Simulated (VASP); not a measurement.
# GaP2 (P6/mmm) in VASP: notebook

Runs on GaP2. Level: PBE. Tasks: single point, relaxation of cell and atoms.

Program: VASP 6.6.1. These are calculated values, not measurements. Logs are shortened: lines on timing, memory, paths and dates and some standing lists are left out, and cuts for length are marked.

## 1. The cell of the first run

Symmetry: P6/mmm, No. 191, hexagonal system. The conventional cell has a = 4.124 Å, b = 4.124 Å, c = 3.524 Å, α = 90.00°, β = 90.00°, γ = 120.00°. Within 3.9 Å of Ga (site symmetry 6/mmm) lie 12 P at 2.96 Å and 2 Ga at 3.52 Å. P (site symmetry -6m2) has 3 P at 2.38 Å and 6 Ga at 2.96 Å within 3.1 Å.

The cell was generated, and may not be a known phase.

## 2. Single point, PBE

INCAR

```
SYSTEM = GaP2
PREC = Accurate ; ENCUT = 500
EDIFF = 1E-6 ; ISMEAR = 0
SIGMA = 0.1 ; LREAL = .FALSE.
LASPH = .TRUE. ; NELM = 120
ALGO = Normal ; ISIF = 2
LWAVE = .FALSE. ; LCHARG = .FALSE.
GGA = PE ; NBANDS = 18
GGA_COMPAT = .FALSE.
```

KPOINTS

```
regular mesh
0
G
  6 6 6
  0 0 0
```

POSCAR

```
GaP2
1.0
    4.1243705519      0.0000000000      0.0000000000
   -2.0621852760      3.5718096726      0.0000000000
    0.0000000000      0.0000000000      3.5238828877
Ga P
1 2
Direct
    0.0000000000      0.0000000000      0.0000000000
    0.3333333333      0.6666666667      0.5000000000
    0.6666666667      0.3333333333      0.5000000000
```

Potentials or basis: VASP PAW PBE potentials, release 64 (Ga_d, P).

Launch:

```
> cat potpaw_PBE.64/Ga_d/POTCAR potpaw_PBE.64/P/POTCAR > POTCAR
> mpirun -np 1 vasp_std > vasp.out
```

OUTCAR:

```text
SYSTEM = GaP2
   PREC = Accurate
   ENCUT = 500
   EDIFF = 1E-6
   ISMEAR = 0
   LREAL = .FALSE.
   LASPH = .TRUE.
   NELM = 120
   ISIF = 2
   GGA = PE

 ion  position               nearest neighbor table
   1  0.000  0.000  0.000-
   2  0.333  0.667  0.500-   3 2.38   3 2.38   3 2.38
   3  0.667  0.333  0.500-   2 2.38   2 2.38   2 2.38

  LATTYP: Found a hexagonal cell.
 ALAT       =     4.1243705519
 C/A-ratio  =     0.8544050161

  Lattice vectors:

 A1 = (   4.1243705519,   0.0000000000,   0.0000000000)
 A2 = (  -2.0621852760,   3.5718096726,   0.0000000000)
 A3 = (   0.0000000000,   0.0000000000,   3.5238828877)

Analysis of symmetry for initial positions (statically):
=====================================================================
 Subroutine PRICEL returns:
 Original cell was already a primitive cell.

 Routine SETGRP: Setting up the symmetry group for a
 hexagonal supercell.

 Subroutine GETGRP returns: Found 24 space group operations
 (whereof 24 operations were pure point group operations)
 out of a pool of 24 trial point group operations.

The static configuration has the point symmetry D_6h.

Analysis of symmetry for dynamics (positions and initial velocities):
=====================================================================
 Subroutine PRICEL returns:
 Original cell was already a primitive cell.

 Routine SETGRP: Setting up the symmetry group for a
 hexagonal supercell.

 Subroutine GETGRP returns: Found 24 space group operations
 (whereof 24 operations were pure point group operations)
 out of a pool of 24 trial point group operations.

The dynamic configuration has the point symmetry D_6h.

 Subroutine INISYM returns: Found 24 space group operations
 (whereof 24 operations are pure point group operations),
 and found     1 'primitive' translations

----------------------------------------------------------------------------------------

                                     Primitive cell

  volume of cell :      51.9120

  direct lattice vectors                    reciprocal lattice vectors
     4.124370552  0.000000000  0.000000000     0.242461240  0.139985062  0.000000000
    -2.062185276  3.571809673  0.000000000     0.000000000  0.279970125  0.000000000
     0.000000000  0.000000000  3.523882888     0.000000000  0.000000000  0.283777876

  length of vectors
     4.124370552  4.124370552  3.523882888     0.279970125  0.279970125  0.283777876

  position of ions in fractional coordinates (direct lattice)
     0.000000000  0.000000000  0.000000000
     0.333333333  0.666666667  0.500000000
     0.666666667  0.333333333  0.500000000

  ion indices of the primitive-cell ions
   primitive index   ion index
                 1           1
                 2           2
                 3           3

----------------------------------------------------------------------------------------

 KPOINTS: regular mesh

Automatic generation of k-mesh.
 Grid dimensions read from file:
 generate k-points for:    6    6    6

 Generating k-lattice:

  Cartesian coordinates                     Fractional coordinates (reciprocal lattice)
     0.040410207  0.023330844  0.000000000     0.166666667  0.000000000  0.000000000
     0.000000000  0.046661687  0.000000000     0.000000000  0.166666667  0.000000000
     0.000000000  0.000000000  0.047296313     0.000000000  0.000000000  0.166666667

  Length of vectors
     0.046661687  0.046661687  0.047296313

  Shift w.r.t. Gamma in fractional coordinates (k-lattice)
     0.000000000  0.000000000  0.000000000

 Subroutine IBZKPT returns following result:
 ===========================================

 Found     28 irreducible k-points:

 Following reciprocal coordinates:
            Coordinates               Weight
  0.000000  0.000000  0.000000      1.000000
  0.166667  0.000000  0.000000      6.000000
  0.333333  0.000000  0.000000      6.000000
  0.500000  0.000000  0.000000      3.000000
  0.166667  0.166667  0.000000      6.000000
  0.333333  0.166667  0.000000     12.000000
[... 16 lines left out ...]
  0.166667  0.000000  0.500000      6.000000
  0.333333  0.000000  0.500000      6.000000
 [... further k-points ...]
   k-points           NKPTS =     28   k-points in BZ     NKDIM =     28   number of bands    NBANDS=     18
   number of dos      NEDOS =    301   number of ions     NIONS =      3
   total plane-waves  NPLWV =  25200
   dimension x,y,z NGX =    30 NGY =   30 NGZ =   28
   dimension x,y,z NGXF=    60 NGYF=   60 NGZF=   56
   ions per type =               1   2
   NGX,Y,Z   is equivalent  to a cutoff of  12.09, 12.09, 13.21 a.u.
   NGXF,Y,Z  is equivalent  to a cutoff of  24.18, 24.18, 26.42 a.u.
 SYSTEM =  GaP2
   PREC   = accura    normal or accurate (medium, high low for compatibility)
   ISTART =      0    job   : 0-new  1-cont  2-samecut
   ICHARG =      2    charge: 1-file 2-atom 10-const
   ISPIN  =      1    spin polarized calculation?
   LNONCOLLINEAR =      F non collinear calculations
   LSORBIT =      F    spin-orbit coupling
   LASPH  =      T    aspherical Exc in radial PAW
   ENCUT  =  500.0 eV  36.75 Ry    6.06 a.u.   7.52  7.52  6.42*2*pi/ulx,y,z
   NELM   =    120;   NELMIN=  2; NELMDL= -5     # of ELM steps
   EDIFF  = 0.1E-05   stopping-criterion for ELM
   LREAL  =      F    real-space projection
   EDIFFG = 0.1E-04   stopping-criterion for IOM
   NSW    =      0    number of steps for IOM
   IBRION =     -1    ionic relax: 0-MD 1-quasi-New 2-CG
   NFREE  =      0    steps in history (QN), initial steepest desc. (CG)
   ISIF   =      2    stress and relaxation
   ISYM   =      2    0-nonsym 1-usesym 2-fastsym
   POTIM  = 0.5000    time-step for ionic-motion
   TEBEG  =    0.0;   TEEND  =   0.0 temperature during run
   PSTRESS=    0.0 pullay stress
   NELECT =      23.0000    total number of electrons
   NUPDOWN=      -1.0000    fix difference up-down
   EMIN   =  10.00;   EMAX   =-10.00  energy-range for DOS
   EFERMI =   0.00;   METHOD = LEGACY
   ISMEAR =     0;   SIGMA  =   0.10  broadening in eV -4-tet -1-fermi 0-gaus
   EFERMI_NEDOS =   21; number of points for ismear=-14 and -15
   IALGO  =     38    algorithm
   IMIX   =      4    mixing-type and parameters
     AMIX     =   0.40;   BMIX     =  1.00
     AMIX_MAG =   1.60;   BMIX_MAG =  1.00
  volume/ion in A,a.u.               =      17.30       116.77
  Fermi-wavevector in a.u.,A,eV,Ry     =   1.248039  2.358452 21.192466  1.557602
  Thomas-Fermi vector in A             =   2.382144
   LORBIT       =      0    0 simple, 1 ext, 2 COOP (PROOUT), +10 PAW based schemes
   GGA     = PE    functional components
   LHFCALC =     F    Hartree Fock is set to
   AEXX    =    0.0000 exact exchange contribution
   IVDW    =     0    specifies the selected vdW correction
   LEPSILON=     F    determine dielectric tensor
   LRPA    =     F    only Hartree local field effects (RPA)
 non-spin polarized calculation
 Gauss-broadening in eV      SIGMA  =   0.10
  energy-cutoff  :      500.00
  volume of cell :       51.91
 maximum number of plane-waves:      1338
   NGX = 15   NGY = 15   NGZ = 13

 number of electron      23.0000009 magnetization

 Free energy of the ion-electron system (eV)
  ---------------------------------------------------
  ext. energy  EPLUGINS =         0.00000000
  ---------------------------------------------------
  free energy    TOTEN  =       -12.48656784 eV

  energy without entropy =      -12.47760223  energy(sigma->0) =      -12.48208504

 E-fermi :   7.1197     XC(G=0): -10.8381

 val. band max:        7.0858315301   @ k =   0.1667   0.0000   0.0000
 cond. band min:       7.1476499410   @ k =   0.3333   0.1667   0.1667
 fundamental gap:      0.0618184109
 Fermi energy:         7.1196744958

 k-point     1 :       0.0000    0.0000    0.0000
  band No.  band energies     occupation
      1      -7.7403      2.00000
      2      -7.6979      2.00000
      3      -7.6979      2.00000
      4      -7.6772      2.00000
      5      -7.6772      2.00000
      6      -7.5343      2.00000
[... 10 lines left out ...]
     17      15.8740      0.00000
     18      15.8748      0.00000

 k-point     2 :       0.1667    0.0000    0.0000
  band No.  band energies     occupation
      1      -7.7258      2.00000
      2      -7.7037      2.00000
      3      -7.6917      2.00000
      4      -7.6807      2.00000
      5      -7.6779      2.00000
      6      -7.2581      2.00000
[... 10 lines left out ...]
     17      14.4521      0.00000
     18      15.1881      0.00000

 k-point     3 :       0.3333    0.0000    0.0000
  band No.  band energies     occupation
      1      -7.7172      2.00000
      2      -7.7158      2.00000
      3      -7.6877      2.00000
      4      -7.6793      2.00000
      5      -7.6791      2.00000
      6      -6.4286      2.00000
[... 10 lines left out ...]
     17      13.8347      0.00000
     18      14.0865      0.00000

 k-point     4 :       0.5000    0.0000    0.0000
  band No.  band energies     occupation
      1      -7.7240      2.00000
      2      -7.7126      2.00000
      3      -7.6912      2.00000
      4      -7.6800      2.00000
      5      -7.6727      2.00000
      6      -5.5371      2.00000
[... 10 lines left out ...]
     17      12.1962      0.00000
     18      14.3696      0.00000

 k-point     5 :       0.1667    0.1667    0.0000
  band No.  band energies     occupation
      1      -7.7178      2.00000
      2      -7.7079      2.00000
      3      -7.6890      2.00000
      4      -7.6853      2.00000
      5      -7.6796      2.00000
      6      -6.6950      2.00000
[... 10 lines left out ...]
     17      13.6560      0.00000
     18      13.7120      0.00000

 k-point     6 :       0.3333    0.1667    0.0000
  band No.  band energies     occupation
      1      -7.7151      2.00000
      2      -7.7127      2.00000
      3      -7.6893      2.00000
      4      -7.6840      2.00000
      5      -7.6819      2.00000
      6      -5.6630      2.00000
[... 10 lines left out ...]
     17      13.0122      0.00000
     18      14.6989      0.00000

 k-point     7 :       0.3333    0.3333    0.0000
  band No.  band energies     occupation
      1      -7.7114      2.00000
      2      -7.7008      2.00000
      3      -7.7008      2.00000
      4      -7.6866      2.00000
      5      -7.6866      2.00000
      6      -4.6019      2.00000
[... 10 lines left out ...]
     17      13.5679      0.00000
     18      14.2771      0.00000

 k-point     8 :       0.0000    0.0000    0.1667
  band No.  band energies     occupation
      1      -7.7090      2.00000
      2      -7.6953      2.00000
      3      -7.6953      2.00000
      4      -7.6860      2.00000
      5      -7.6860      2.00000
      6      -7.3453      2.00000
[... 10 lines left out ...]
     17      13.9566      0.00000
     18      14.1332      0.00000
[... 229 lines left out ...]
     17      13.4083      0.00000
     18      15.9347      0.00000

 k-point    20 :       0.3333    0.1667    0.3333
  band No.  band energies     occupation
      1      -7.7778      2.00000
      2      -7.7251      2.00000
      3      -7.6947      2.00000
      4      -7.6752      2.00000
      5      -7.6586      2.00000
      6      -4.9554      2.00000
[... 10 lines left out ...]
     17      13.6921      0.00000
     18      16.4199      0.00000

 k-point    21 :       0.3333    0.3333    0.3333
  band No.  band energies     occupation
      1      -7.7540      2.00000
      2      -7.7540      2.00000
      3      -7.6835      2.00000
      4      -7.6835      2.00000
      5      -7.6581      2.00000
      6      -3.9690      2.00000
[... 10 lines left out ...]
     17      14.5348      0.00000
     18      16.2304      0.00000

 k-point    22 :       0.0000    0.0000    0.5000
  band No.  band energies     occupation
      1      -7.7123      2.00000
      2      -7.7123      2.00000
      3      -7.6874      2.00000
      4      -7.6874      2.00000
      5      -7.6565      2.00000
      6      -6.5337      2.00000
[... 10 lines left out ...]
     17      10.2444      0.00000
     18      12.1857      0.00000

 k-point    23 :       0.1667    0.0000    0.5000
  band No.  band energies     occupation
      1      -7.7519      2.00000
      2      -7.7149      2.00000
      3      -7.6893      2.00000
      4      -7.6827      2.00000
      5      -7.6527      2.00000
      6      -6.2160      2.00000
[... 10 lines left out ...]
     17      11.5599      0.00000
     18      13.7252      0.00000

 k-point    24 :       0.3333    0.0000    0.5000
  band No.  band energies     occupation
      1      -7.8005      2.00000
      2      -7.7202      2.00000
      3      -7.6939      2.00000
      4      -7.6733      2.00000
      5      -7.6447      2.00000
      6      -5.3739      2.00000
[... 10 lines left out ...]
     17      13.7213      0.00000
     18      16.4637      0.00000

 [... further k-points ...]

------------------------ aborting loop because EDIFF is reached ----------------------------------------

  FORCE on cell =-STRESS in cart. coord.  units (eV):
  Direction    XX          YY          ZZ          XY          YZ          ZX
  --------------------------------------------------------------------------------------
  -------------------------------------------------------------------------------------
  Total        0.0033425      0.0033425     -0.0276226     -0.0000000      0.0000000      0.0000000
  in kB        0.1031602      0.1031602     -0.8525251     -0.0000000      0.0000000      0.0000000
  external PRESSURE =      -0.2154016 kB  Pullay stress =       0.0000000 kB

 VOLUME and BASIS-vectors are now :
 -----------------------------------------------------------------------------
  energy-cutoff  :      500.00
  volume of cell :       51.91
      direct lattice vectors                 reciprocal lattice vectors
     4.124370552  0.000000000  0.000000000     0.242461240  0.139985062  0.000000000
    -2.062185276  3.571809673  0.000000000     0.000000000  0.279970125  0.000000000
     0.000000000  0.000000000  3.523882888     0.000000000  0.000000000  0.283777876

 POSITION                                       TOTAL-FORCE (eV/Angst)
 -----------------------------------------------------------------------------------
      0.00000      0.00000      0.00000         0.000000      0.000000      0.000000
     -0.00000      2.38121      1.76194        -0.000000      0.000000      0.000000
      2.06219      1.19060      1.76194         0.000000      0.000000      0.000000
 -----------------------------------------------------------------------------------
    total drift:                                0.000000     -0.000000      0.000000

  FREE ENERGIE OF THE ION-ELECTRON SYSTEM (eV)
  ---------------------------------------------------
  free  energy   TOTEN  =       -12.4865678381 eV

  energy  without entropy=      -12.4776022321  energy(sigma->0) =      -12.48208504
```

Wall time 21 s (1 thread of Intel Xeon 8481C, shared host); peak memory 0.17 GiB.

What came out:

| Property | Result |
| --- | --- |
| Free energy | -12.4866 eV |
| Pressure | 0.0 GPa |
| Band gap on the k mesh | zero (an odd number of electrons rules out a gap without spin polarisation) |

Caveat: an odd number of electrons without spin polarisation forces a metal; a magnetic or distorted state may lie lower.

[end of part 1 of 2]

The gap in the log of VASP goes by the Fermi energy; the results here count the filled bands.